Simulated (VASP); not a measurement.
AlAs:

```
As Al
1.0
     0.00000    2.77262    2.77262
     2.77262    0.00000    2.77262
     2.77262    2.77262    0.00000
As Al
1 1
Cartesian
  4.1589 4.1589 4.1589
  0.0000 0.0000 0.0000
```

Base run:

* Program: VASP 6.6.1
* Functional: r2SCAN
* Potentials or basis: VASP PAW PBE potentials, release 64 (As, Al)
* Cutoff: 550 eV
* k mesh: 8 × 8 × 8
* Occupations: fermi-dirac, width 0.05 eV
* Spin: no spin polarisation

Its results: band gap on the k mesh 1.69 eV, indirect (least direct gap 3.25 eV); pressure 6.2 GPa.

Question: The run is repeated on the same cell with these changes: functional from r2SCAN to PBEsol; cutoff from 550 eV to 500 eV. What comes out?

Answer: Band gap on the k mesh 1.21 eV, indirect (least direct gap 2.47 eV); pressure 6.2 GPa.

r2SCAN gives the wider gap, since meta-GGAs in the generalised Kohn-Sham scheme recover part of the derivative discontinuity.

Caveats: the PAW data sets were made with another functional, which shifts forces and pressure a little.

A k mesh can miss the band edges.

Wall-clock times with 2 atoms in the input: PBEsol single point, 14 s on one MPI rank of Intel Xeon 6975P-C; r2SCAN single point, 33 s on one MPI rank of Intel Xeon 6975P-C (Granite Rapids). The times give a sense of scale, and aren't a controlled comparison. The hosts were shared with other jobs, which can slow a run.
